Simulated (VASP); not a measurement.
# Au (Fm-3m) in VASP: single point with PBEsol

Aim: the single point of Au with PBEsol.

Everything below comes from runs of VASP 6.6.1. Logs are shortened: lines on timing, memory, paths and dates and some standing lists are left out, and cuts for length are marked.

## 1. The cell of the first run

Symmetry: Fm-3m, No. 225, cubic system. Conventional cell: a = 4.083 Å, b = 4.083 Å, c = 4.083 Å, α = 90.00°, β = 90.00°, γ = 90.00°. Within 3.8 Å of Au (site symmetry m-3m) lie 12 Au at 2.89 Å.

## 2. Single point, PBEsol

File INCAR:

```
SYSTEM = Au
PREC = Accurate
ENCUT = 500
EDIFF = 1E-6
ISMEAR = 0
SIGMA = 0.1
LREAL = .FALSE.
LASPH = .TRUE.
NELM = 120
ALGO = Normal
ISIF = 2
LWAVE = .FALSE.
LCHARG = .FALSE.
GGA = PS
NBANDS = 12
GGA_COMPAT = .FALSE.
```

File KPOINTS:

```
regular mesh
0
G
  14 14 14
  0 0 0
```

File POSCAR:

```
Au
1.0
    0.0000000000      2.0413180766      2.0413180766
    2.0413180766      0.0000000000      2.0413180766
    2.0413180766      2.0413180766      0.0000000000
Au
1
Direct
    0.0000000000      0.0000000000      0.0000000000
```

Potentials or basis: VASP PAW PBE potentials, release 64 (Au).

On the command line:

```bash
> cat potpaw_PBE.64/Au/POTCAR > POTCAR
> mpirun -np 1 vasp_std > vasp.out
```

OUTCAR:

```text
SYSTEM = Au
   PREC = Accurate
   ENCUT = 500
   EDIFF = 1E-6
   ISMEAR = 0
   LREAL = .FALSE.
   LASPH = .TRUE.
   NELM = 120
   ISIF = 2
   GGA = PS

 ion  position               nearest neighbor table
   1  0.000  0.000  0.000-

  LATTYP: Found a face centered cubic cell.
 ALAT       =     4.0826361532

  Lattice vectors:

 A1 = (   0.0000000000,   2.0413180766,   2.0413180766)
 A2 = (   2.0413180766,   0.0000000000,   2.0413180766)
 A3 = (   2.0413180766,   2.0413180766,   0.0000000000)

Analysis of symmetry for initial positions (statically):
=====================================================================
 Subroutine PRICEL returns:
 Original cell was already a primitive cell.

 Routine SETGRP: Setting up the symmetry group for a
 face centered cubic supercell.

 Subroutine GETGRP returns: Found 48 space group operations
 (whereof 48 operations were pure point group operations)
 out of a pool of 48 trial point group operations.

The static configuration has the point symmetry O_h .

Analysis of symmetry for dynamics (positions and initial velocities):
=====================================================================
 Subroutine PRICEL returns:
 Original cell was already a primitive cell.

 Routine SETGRP: Setting up the symmetry group for a
 face centered cubic supercell.

 Subroutine GETGRP returns: Found 48 space group operations
 (whereof 48 operations were pure point group operations)
 out of a pool of 48 trial point group operations.

The dynamic configuration has the point symmetry O_h .

 Subroutine INISYM returns: Found 48 space group operations
 (whereof 48 operations are pure point group operations),
 and found     1 'primitive' translations

----------------------------------------------------------------------------------------

                                     Primitive cell

  volume of cell :      17.0123

  direct lattice vectors                    reciprocal lattice vectors
     0.000000000  2.041318077  2.041318077    -0.244939780  0.244939780  0.244939780
     2.041318077  0.000000000  2.041318077     0.244939780 -0.244939780  0.244939780
     2.041318077  2.041318077  0.000000000     0.244939780  0.244939780 -0.244939780

  length of vectors
     2.886859709  2.886859709  2.886859709     0.424248143  0.424248143  0.424248143

  position of ions in fractional coordinates (direct lattice)
     0.000000000  0.000000000  0.000000000

  ion indices of the primitive-cell ions
   primitive index   ion index
                 1           1

[... 81 lines left out ...]
   PSTRESS=    0.0 pullay stress
   NELECT =      11.0000    total number of electrons
   NUPDOWN=      -1.0000    fix difference up-down
   EMIN   =  10.00;   EMAX   =-10.00  energy-range for DOS
   EFERMI =   0.00;   METHOD = LEGACY
   ISMEAR =     0;   SIGMA  =   0.10  broadening in eV -4-tet -1-fermi 0-gaus
   EFERMI_NEDOS =   21; number of points for ismear=-14 and -15
   IALGO  =     38    algorithm
   IMIX   =      4    mixing-type and parameters
     AMIX     =   0.40;   BMIX     =  1.00
     AMIX_MAG =   1.60;   BMIX_MAG =  1.00
  volume/ion in A,a.u.               =      17.01       114.80
  Fermi-wavevector in a.u.,A,eV,Ry     =   1.415636  2.675165 27.266434  2.004026
  Thomas-Fermi vector in A             =   2.537054
   LORBIT       =      0    0 simple, 1 ext, 2 COOP (PROOUT), +10 PAW based schemes
   GGA     = PS    functional components
   LHFCALC =     F    Hartree Fock is set to
   AEXX    =    0.0000 exact exchange contribution
   IVDW    =     0    specifies the selected vdW correction
   LEPSILON=     F    determine dielectric tensor
   LRPA    =     F    only Hartree local field effects (RPA)
 non-spin polarized calculation
 Gauss-broadening in eV      SIGMA  =   0.10
  energy-cutoff  :      500.00
  volume of cell :       17.01
 maximum number of plane-waves:       444
 NGX is ok and might be reduce to    24

 number of electron      11.0000000 magnetization

 Free energy of the ion-electron system (eV)
  ---------------------------------------------------
  ext. energy  EPLUGINS =         0.00000000
  ---------------------------------------------------
  free energy    TOTEN  =        -3.92233836 eV

  energy without entropy =       -3.92111397  energy(sigma->0) =       -3.92172616

 E-fermi :   9.2502     XC(G=0): -12.8955

 val. band max:        9.1776475456   @ k =   0.5000   0.2857   0.1429
 cond. band min:       9.3234344716   @ k =   0.5000   0.3571   0.1429
 fundamental gap:      0.1457869260
 Fermi energy:         9.2502057599

 k-point     1 :       0.0000    0.0000    0.0000
  band No.  band energies     occupation
      1      -0.6325      2.00000
      2       4.6172      2.00000
      3       4.6172      2.00000
      4       4.6172      2.00000
      5       6.1523      2.00000
      6       6.1523      2.00000
      7      23.8039      0.00000
      8      27.8095      0.00000
      9      27.8095      0.00000
     10      27.8095      0.00000
     11      32.6816      0.00000
     12      37.3628      0.00000
[... 331 lines left out ...]
 k-point    24 :       0.2857    0.1429    0.0000
  band No.  band energies     occupation
      1       1.6015      2.00000
      2       3.8851      2.00000
      3       4.9059      2.00000
      4       5.3126      2.00000
      5       6.1826      2.00000
      6       6.7212      2.00000
      7      21.2876      0.00000
      8      25.3952      0.00000
      9      25.6646      0.00000
     10      27.6100      0.00000
     11      30.3921      0.00000
     12      33.7219      0.00000

 [... further k-points ...]

------------------------ aborting loop because EDIFF is reached ----------------------------------------

  FORCE on cell =-STRESS in cart. coord.  units (eV):
  Direction    XX          YY          ZZ          XY          YZ          ZX
  --------------------------------------------------------------------------------------
  -------------------------------------------------------------------------------------
  Total       -0.0287094     -0.0287094     -0.0287094     -0.0000000      0.0000000      0.0000000
  in kB       -2.7037845     -2.7037845     -2.7037845     -0.0000000      0.0000000      0.0000000
  external PRESSURE =      -2.7037845 kB  Pullay stress =       0.0000000 kB

 VOLUME and BASIS-vectors are now :
 -----------------------------------------------------------------------------
  energy-cutoff  :      500.00
  volume of cell :       17.01
      direct lattice vectors                 reciprocal lattice vectors
     0.000000000  2.041318077  2.041318077    -0.244939780  0.244939780  0.244939780
     2.041318077  0.000000000  2.041318077     0.244939780 -0.244939780  0.244939780
     2.041318077  2.041318077  0.000000000     0.244939780  0.244939780 -0.244939780

 POSITION                                       TOTAL-FORCE (eV/Angst)
 -----------------------------------------------------------------------------------
      0.00000      0.00000      0.00000         0.000000      0.000000      0.000000
 -----------------------------------------------------------------------------------
    total drift:                               -0.000000      0.000000     -0.000000

  FREE ENERGIE OF THE ION-ELECTRON SYSTEM (eV)
  ---------------------------------------------------
  free  energy   TOTEN  =        -3.9223383605 eV

  energy  without entropy=       -3.9211139689  energy(sigma->0) =       -3.92172616
```

OSZICAR:

```text
N       E                     dE             d eps       ncg     rms          rms(c)
DAV:   1     0.473903782525E+02    0.47390E+02   -0.54425E+03  2576   0.792E+02
DAV:   2    -0.357979031521E+01   -0.50970E+02   -0.48501E+02  2920   0.185E+02
DAV:   3    -0.425860120539E+01   -0.67881E+00   -0.67833E+00  2968   0.203E+01
DAV:   4    -0.426082622282E+01   -0.22250E-02   -0.22249E-02  2996   0.136E+00
DAV:   5    -0.426084197404E+01   -0.15751E-04   -0.15750E-04  3048   0.108E-01    0.966E+00
DAV:   6    -0.394865692722E+01    0.31219E+00   -0.84031E-01  2684   0.735E+00    0.595E+00
DAV:   7    -0.392532923542E+01    0.23328E-01   -0.76282E-02  2932   0.220E+00    0.285E+00
DAV:   8    -0.392235206216E+01    0.29772E-02   -0.17940E-03  2836   0.395E-01    0.310E-01
DAV:   9    -0.392233543276E+01    0.16629E-04   -0.96582E-06  2956   0.282E-02    0.106E-02
DAV:  10    -0.392233833140E+01   -0.28986E-05   -0.11800E-06  2968   0.859E-03    0.799E-04
DAV:  11    -0.392233836049E+01   -0.29092E-07   -0.59190E-08  1576   0.202E-03
   1 F= -.39223384E+01 E0= -.39217262E+01  d E =-.122439E-02
```

stdout:

```text
POSCAR found type information on POSCAR Au
 POSCAR found :  1 types and       1 ions
 scaLAPACK will be used
 -----------------------------------------------------------------------------
|                                                                             |
|                                                                             |
|     You enforced a specific xc type in the INCAR file but a different       |
|     I HOPE YOU KNOW WHAT YOU ARE DOING!                                     |
|                                                                             |
 -----------------------------------------------------------------------------

 LDA part: xc-table for (Slater+PW92), standard interpolation
 POSCAR, INCAR and KPOINTS ok, starting setup
 FFT: planning ... GRIDC
 FFT: planning ... GRID_SOFT
 FFT: planning ... GRID
 WAVECAR not read
 entering main loop
```

Wall time 11 s (1 thread of Intel Xeon 8481C, shared host); peak memory 0.15 GiB.

Results:

| Property | Result |
| --- | --- |
| Free energy | -3.9223 eV |
| Pressure | -0.3 GPa |
| Band gap on the k mesh | zero (an odd number of electrons rules out a gap without spin polarisation) |

Caveat: the PAW data sets were made with another functional, which shifts forces and pressure a little; spin-orbit coupling is left out, which moves the levels of the heavy elements.

The gap in the log of VASP goes by the Fermi energy; the results here count the filled bands.